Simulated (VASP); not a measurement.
# SiO2 (P1) in VASP: further runs

SiO2 is run at these levels: PBE; tasks: single point.

All numbers are computed with VASP 6.6.1; they aren't measurements. Logs are shortened: lines on timing, memory, paths and dates and some standing lists are left out, and cuts for length are marked.

## Step 1: The cell of the first run

The typed cell holds 6 atoms: a = 5.123 Å, b = 5.123 Å, c = 5.123 Å, α = 121.24°, β = 121.24°, γ = 87.87°.

## Step 2: Single point, PBE (atoms displaced along a vibrational mode)

Input file INCAR:

```
  PREC = Accurate
  ENCUT = 600
  EDIFF = 1E-6
  ISMEAR = 0
  SIGMA = 0.05
  LREAL = F
  LASPH = T
  NELM = 120
  ALGO = Normal
  ISIF = 2
  LWAVE = F
  LCHARG = F
  GGA = PE
  NBANDS = 25
  GGA_COMPAT = F
```

Input file KPOINTS:

```
regular mesh
0
Gamma
  6 6 6
```

Input file POSCAR:

```
SiO2
1.0
   -2.5133692696      2.5133692696      3.6893906705
    2.5133692696     -2.5133692696      3.6893906705
    2.5133692696      2.5133692696     -3.6893906705
Si O
2 4
Direct
    0.0005484068     -0.0007206009     -0.0001721940
    0.7503697303      0.2508266288      0.5011963591
    0.9719543628      0.6249755648      0.8457834020
    0.3747884061      0.2224800013      0.3373401974
    0.7867853168      0.1238290392      0.1617608816
    0.8648601961      0.0285292709      0.6533176770
```

Potentials or basis: VASP PAW PBE potentials, release 64 (Si, O).

Run with:

```bash
$ cat potpaw_PBE.64/Si/POTCAR potpaw_PBE.64/O/POTCAR > POTCAR
$ mpirun -np 1 vasp_std > vasp.out
```

OUTCAR:

```text
PREC = Accurate
   ENCUT = 600
   EDIFF = 1E-6
   ISMEAR = 0
   LREAL = F
   LASPH = T
   NELM = 120
   ISIF = 2
   GGA = PE

 ion  position               nearest neighbor table
   1  0.001  0.999  1.000-   5 1.62   6 1.63   4 1.63   3 1.63   2 3.11   2 3.12   2 3.12   2 3.12

   2  0.750  0.251  0.501-   5 1.62   6 1.63   4 1.63   3 1.63   1 3.11   1 3.12   1 3.12   1 3.12

   3  0.972  0.625  0.846-   1 1.63   2 1.63
   4  0.375  0.222  0.337-   2 1.63   1 1.63
   5  0.787  0.124  0.162-   1 1.62   2 1.62
   6  0.865  0.029  0.653-   2 1.63   1 1.63

  LATTYP: Found a body centered tetragonal cell.
 ALAT       =     5.0267385392
 C/A-ratio  =     1.4679063340

  Lattice vectors:

 A1 = (  -2.5133692696,   2.5133692696,   3.6893906705)
 A2 = (   2.5133692696,  -2.5133692696,   3.6893906705)
 A3 = (   2.5133692696,   2.5133692696,  -3.6893906705)

Analysis of symmetry for initial positions (statically):
=====================================================================
 Subroutine PRICEL returns:
 Original cell was already a primitive cell.

 Routine SETGRP: Setting up the symmetry group for a
 body centered tetragonal supercell.

 Subroutine GETGRP returns: Found  1 space group operations
 (whereof  1 operations were pure point group operations)
 out of a pool of 16 trial point group operations.

The static configuration has the point symmetry C_1 .

Analysis of symmetry for dynamics (positions and initial velocities):
=====================================================================
 Subroutine PRICEL returns:
 Original cell was already a primitive cell.

 Routine SETGRP: Setting up the symmetry group for a
 body centered tetragonal supercell.

 Subroutine GETGRP returns: Found  1 space group operations
 (whereof  1 operations were pure point group operations)
 out of a pool of 16 trial point group operations.

The dynamic configuration has the point symmetry C_1 .

 Subroutine INISYM returns: Found  1 space group operations
 (whereof  1 operations are pure point group operations),
 and found     1 'primitive' translations

----------------------------------------------------------------------------------------

                                     Primitive cell

  volume of cell :      93.2239

  direct lattice vectors                    reciprocal lattice vectors
    -2.513369270  2.513369270  3.689390670     0.000000000  0.198936148  0.135523734
     2.513369270 -2.513369270  3.689390670     0.198936148  0.000000000  0.135523734
     2.513369270  2.513369270 -3.689390670     0.198936148  0.198936148  0.000000000

  length of vectors
     5.123051209  5.123051209  5.123051209     0.240712013  0.240712013  0.281338198

  position of ions in fractional coordinates (direct lattice)
     0.000548407  0.999279399  0.999827806
     0.750369730  0.250826629  0.501196359
     0.971954363  0.624975565  0.845783402
     0.374788406  0.222480001  0.337340197
     0.786785317  0.123829039  0.161760882
     0.864860196  0.028529271  0.653317677

  ion indices of the primitive-cell ions
   primitive index   ion index
                 1           1
                 2           2
                 3           3
                 4           4
                 5           5
                 6           6

----------------------------------------------------------------------------------------

 KPOINTS: regular mesh

Automatic generation of k-mesh.
 Grid dimensions read from file:
 generate k-points for:    6    6    6

 Generating k-lattice:

  Cartesian coordinates                     Fractional coordinates (reciprocal lattice)
     0.000000000  0.033156025  0.022587289     0.166666667  0.000000000  0.000000000
     0.033156025  0.000000000  0.022587289     0.000000000  0.166666667  0.000000000
     0.033156025  0.033156025  0.000000000     0.000000000  0.000000000  0.166666667

  Length of vectors
     0.040118669  0.040118669  0.046889700

  Shift w.r.t. Gamma in fractional coordinates (k-lattice)
     0.000000000  0.000000000  0.000000000

 Subroutine IBZKPT returns following result:
 ===========================================

 Found    112 irreducible k-points:

 Following reciprocal coordinates:
            Coordinates               Weight
  0.000000  0.000000  0.000000      1.000000
  0.166667  0.000000  0.000000      2.000000
  0.000000  0.166667  0.000000      2.000000
  0.000000  0.166667 -0.166667      2.000000
  0.166667  0.000000 -0.166667      2.000000
  0.333333 -0.000000  0.000000      2.000000
[... 16 lines left out ...]
  0.500000  0.000000  0.166667      2.000000
 -0.333333 -0.166667  0.500000      2.000000
 [... further k-points ...]
   k-points           NKPTS =    112   k-points in BZ     NKDIM =    112   number of bands    NBANDS=     25
   number of dos      NEDOS =    301   number of ions     NIONS =      6
   total plane-waves  NPLWV =  74088
   dimension x,y,z NGX =    42 NGY =   42 NGZ =   42
   dimension x,y,z NGXF=    84 NGYF=   84 NGZF=   84
   ions per type =               2   4
   NGX,Y,Z   is equivalent  to a cutoff of  13.63, 13.63, 13.63 a.u.
   NGXF,Y,Z  is equivalent  to a cutoff of  27.26, 27.26, 27.26 a.u.
 SYSTEM =  unknown system
   PREC   = accura    normal or accurate (medium, high low for compatibility)
   ISTART =      0    job   : 0-new  1-cont  2-samecut
   ICHARG =      2    charge: 1-file 2-atom 10-const
   ISPIN  =      1    spin polarized calculation?
   LNONCOLLINEAR =      F non collinear calculations
   LSORBIT =      F    spin-orbit coupling
   LASPH  =      T    aspherical Exc in radial PAW
   ENCUT  =  600.0 eV  44.10 Ry    6.64 a.u.  10.23 10.23 10.23*2*pi/ulx,y,z
   NELM   =    120;   NELMIN=  2; NELMDL= -5     # of ELM steps
   EDIFF  = 0.1E-05   stopping-criterion for ELM
   LREAL  =      F    real-space projection
   EDIFFG = 0.1E-04   stopping-criterion for IOM
   NSW    =      0    number of steps for IOM
   IBRION =     -1    ionic relax: 0-MD 1-quasi-New 2-CG
   NFREE  =      0    steps in history (QN), initial steepest desc. (CG)
   ISIF   =      2    stress and relaxation
   ISYM   =      2    0-nonsym 1-usesym 2-fastsym
   POTIM  = 0.5000    time-step for ionic-motion
   TEBEG  =    0.0;   TEEND  =   0.0 temperature during run
   PSTRESS=    0.0 pullay stress
   NELECT =      32.0000    total number of electrons
   NUPDOWN=      -1.0000    fix difference up-down
   EMIN   =  10.00;   EMAX   =-10.00  energy-range for DOS
   EFERMI =   0.00;   METHOD = LEGACY
   ISMEAR =     0;   SIGMA  =   0.05  broadening in eV -4-tet -1-fermi 0-gaus
   EFERMI_NEDOS =   21; number of points for ismear=-14 and -15
   IALGO  =     38    algorithm
   IMIX   =      4    mixing-type and parameters
     AMIX     =   0.40;   BMIX     =  1.00
     AMIX_MAG =   1.60;   BMIX_MAG =  1.00
  volume/ion in A,a.u.               =      15.54       104.85
  Fermi-wavevector in a.u.,A,eV,Ry     =   1.146258  2.166114 17.876798  1.313908
  Thomas-Fermi vector in A             =   2.282943
   LORBIT       =      0    0 simple, 1 ext, 2 COOP (PROOUT), +10 PAW based schemes
   GGA     = PE    functional components
   LHFCALC =     F    Hartree Fock is set to
   AEXX    =    0.0000 exact exchange contribution
   IVDW    =     0    specifies the selected vdW correction
   LEPSILON=     F    determine dielectric tensor
   LRPA    =     F    only Hartree local field effects (RPA)
 non-spin polarized calculation
 Gauss-broadening in eV      SIGMA  =   0.05
  energy-cutoff  :      600.00
  volume of cell :       93.22
 maximum number of plane-waves:      3126
 NGX is ok and might be reduce to    42
   NGX = 21   NGY = 21   NGZ = 21

 number of electron      32.0000004 magnetization

 Free energy of the ion-electron system (eV)
  ---------------------------------------------------
  ext. energy  EPLUGINS =         0.00000000
  ---------------------------------------------------
  free energy    TOTEN  =       -47.50499315 eV

  energy without entropy =      -47.50499315  energy(sigma->0) =      -47.50499315

 E-fermi :  -0.3275     XC(G=0):  -8.0064

 val. band max:       -0.6342087545   @ k =   0.0000   0.0000   0.0000
 cond. band min:       5.0855981771   @ k =   0.0000   0.0000   0.0000
 fundamental gap:      5.7198069315
 Fermi energy:        -0.3275244732

 k-point     1 :       0.0000    0.0000    0.0000
  band No.  band energies     occupation
      1     -19.7413      2.00000
      2     -17.7468      2.00000
      3     -17.7402      2.00000
      4     -17.6854      2.00000
      5      -9.8715      2.00000
      6      -6.1294      2.00000
[... 17 lines left out ...]
     24      12.2276      0.00000
     25      12.8729      0.00000

 k-point     2 :       0.1667    0.0000    0.0000
  band No.  band energies     occupation
      1     -19.6620      2.00000
      2     -17.8632      2.00000
      3     -17.7509      2.00000
      4     -17.7027      2.00000
      5      -9.6594      2.00000
      6      -6.2017      2.00000
[... 17 lines left out ...]
     24      12.1831      0.00000
     25      12.5744      0.00000

 k-point     3 :       0.0000    0.1667    0.0000
  band No.  band energies     occupation
      1     -19.6622      2.00000
      2     -17.8740      2.00000
      3     -17.7444      2.00000
      4     -17.6974      2.00000
      5      -9.6646      2.00000
      6      -6.2084      2.00000
[... 552 lines left out ...]
 k-point    23 :       0.5000    0.0000    0.1667
  band No.  band energies     occupation
      1     -19.3215      2.00000
      2     -18.3517      2.00000
      3     -17.7623      2.00000
      4     -17.7304      2.00000
      5      -8.8415      2.00000
      6      -6.7794      2.00000
[... 17 lines left out ...]
     24      12.1902      0.00000
     25      12.7190      0.00000

 k-point    24 :      -0.3333   -0.1667    0.5000
  band No.  band energies     occupation
      1     -19.3189      2.00000
      2     -18.3520      2.00000
      3     -17.7565      2.00000
      4     -17.7409      2.00000
      5      -8.8170      2.00000
      6      -6.7910      2.00000
[... 17 lines left out ...]
     24      12.1365      0.00000
     25      12.7402      0.00000

 [... further k-points ...]

------------------------ aborting loop because EDIFF is reached ----------------------------------------

  FORCE on cell =-STRESS in cart. coord.  units (eV):
  Direction    XX          YY          ZZ          XY          YZ          ZX
  --------------------------------------------------------------------------------------
  -------------------------------------------------------------------------------------
  Total       -0.0937354     -0.1552301     -0.1212757      0.0013725     -0.0446404     -0.3878862
  in kB       -1.6109687     -2.6678371     -2.0842858      0.0235881     -0.7672058     -6.6663429
  external PRESSURE =      -2.1210305 kB  Pullay stress =       0.0000000 kB

 VOLUME and BASIS-vectors are now :
 -----------------------------------------------------------------------------
  energy-cutoff  :      600.00
  volume of cell :       93.22
      direct lattice vectors                 reciprocal lattice vectors
    -2.513369270  2.513369270  3.689390670     0.000000000  0.198936148  0.135523734
     2.513369270 -2.513369270  3.689390670     0.198936148  0.000000000  0.135523734
     2.513369270  2.513369270 -3.689390670     0.198936148  0.198936148  0.000000000

 POSITION                                       TOTAL-FORCE (eV/Angst)
 -----------------------------------------------------------------------------------
      5.02312      0.00276     -0.00000         0.007814     -0.006489      0.014785
      0.00416      2.51523      1.84470        -0.008990     -0.004432     -0.012965
      1.25368      2.99785      2.77127         0.002890     -0.035649     -0.004796
      0.46505      1.23067      0.95898        -0.022025      0.026242     -0.038358
     -1.25969      2.07282      2.76281         0.003186     -0.006178      0.003887
     -0.45998      3.74404      0.88572         0.017125      0.026506      0.037446
 -----------------------------------------------------------------------------------
    total drift:                                0.000068     -0.000248      0.000053

  FREE ENERGIE OF THE ION-ELECTRON SYSTEM (eV)
  ---------------------------------------------------
  free  energy   TOTEN  =       -47.5049931503 eV

  energy  without entropy=      -47.5049931503  energy(sigma->0) =      -47.50499315
```

Wall time 9 min (1 thread of Oxide Virtual Turin-like, shared host); peak memory 0.37 GiB.

Results:

| Property | Result |
| --- | --- |
| Free energy | -47.5050 eV |
| Pressure | -0.2 GPa |
| Largest force | 0.051 eV/Å |
| Band gap on the k mesh | 5.72 eV |

Forces in eV/Å, atoms in the order of the input:
```
Si   0.008 -0.006  0.015
Si  -0.009 -0.004 -0.013
O    0.003 -0.036 -0.005
O   -0.022  0.026 -0.038
O    0.003 -0.006  0.004
O    0.017  0.027  0.037
```

Levels at points of the mesh, in eV from the valence-band top:
```csv
k point,band 14,band 15,band 16,band 17,band 18,band 19
"(0.00, 0.00, 0.00)",-0.67,-0.01,0.00,5.72,8.71,10.19
"(0.50, 0.00, 0.00)",-0.80,-0.52,-0.13,7.92,8.82,9.56
"(0.00, 0.50, 0.00)",-0.81,-0.52,-0.05,7.96,8.83,9.52
"(0.00, 0.50, 0.50)",-0.80,-0.52,-0.15,7.91,8.82,9.57
"(0.50, 0.00, 0.50)",-0.79,-0.53,-0.23,7.86,8.80,9.61
"(0.50, 0.50, 0.00)",-0.98,-0.40,-0.33,8.83,8.94,10.00
"(0.00, 0.00, 0.50)",-0.98,-0.39,-0.34,8.84,8.93,10.00
"(0.50, 0.50, 0.50)",-1.44,-0.35,-0.35,8.71,8.72,10.16
```

Caveat: the cell differs from its parent crystal (atoms displaced along a vibrational mode).

## Step 3: Single point, PBE

Input file INCAR:

```
  ALGO = Normal
  EDIFF = 1E-6
  ENCUT = 600
  GGA = PE
  GGA_COMPAT = False
  ISIF = 2
  ISMEAR = 0
  LASPH = True
  LCHARG = False
  LREAL = False
  LWAVE = False
  NBANDS = 25
  NELM = 120
  PREC = Accurate
  SIGMA = 0.05
```

Input file KPOINTS:

```
k-points
0
Gamma
  6 6 6
```

Input file POSCAR:

```
SiO2
1.0
   -2.5133692696      2.5133692696      3.6893906705
    2.5133692696     -2.5133692696      3.6893906705
    2.5133692696      2.5133692696     -3.6893906705
Si O
2 4
Direct
    0.0001828023     -0.0002402003     -0.0000573980
    0.7501232434      0.2502755429      0.5003987864
    0.9686589611      0.6249918549      0.8432686408
    0.3749294687      0.2188341739      0.3404542393
    0.7842542655      0.1246096797      0.1592461204
    0.8716200654      0.0315022502      0.6564317189
```

Potentials or basis: VASP PAW PBE potentials, release 64 (Si, O).

Run with:

```bash
$ cat potpaw_PBE.64/Si/POTCAR potpaw_PBE.64/O/POTCAR > POTCAR
$ mpirun -np 1 vasp_std > vasp.out
```

Wall time 7.8 min (1 thread of Oxide Virtual Turin-like, shared host); peak memory 0.37 GiB.

It converged, with:

| Item | Value |
| --- | --- |
| Free energy | -47.5073 eV |
| Pressure | -0.1 GPa |
| Largest force | 0.018 eV/Å |
| Band gap on the k mesh | 5.73 eV |

Forces in eV/Å, atoms in the order of the input:
```
Si   0.003 -0.002  0.002
Si  -0.003 -0.001 -0.001
O    0.001 -0.016 -0.001
O   -0.010  0.009 -0.013
O    0.001  0.002  0.001
O    0.009  0.009  0.012
```

Stress tensor (GPa, compression positive):
```
-0.13  0.00 -0.22
 0.00 -0.14 -0.03
-0.22 -0.03 -0.13
```

Levels at points of the mesh, in eV from the valence-band top:
```
           k point  band 14  band 15  band 16  band 17  band 18  band 19
(0.00, 0.00, 0.00)    -0.65     0.00     0.00     5.73     8.72    10.21
(0.50, 0.00, 0.00)    -0.79    -0.52    -0.13     7.93     8.83     9.58
(0.00, 0.50, 0.00)    -0.79    -0.51    -0.10     7.94     8.83     9.56
(0.00, 0.50, 0.50)    -0.79    -0.52    -0.14     7.93     8.82     9.58
(0.50, 0.00, 0.50)    -0.79    -0.52    -0.16     7.91     8.82     9.59
(0.50, 0.50, 0.00)    -0.98    -0.37    -0.34     8.88     8.92    10.01
(0.00, 0.00, 0.50)    -0.98    -0.36    -0.35     8.89     8.91    10.02
(0.50, 0.50, 0.50)    -1.43    -0.34    -0.34     8.73     8.73    10.19
```

A k mesh can miss the band edges.
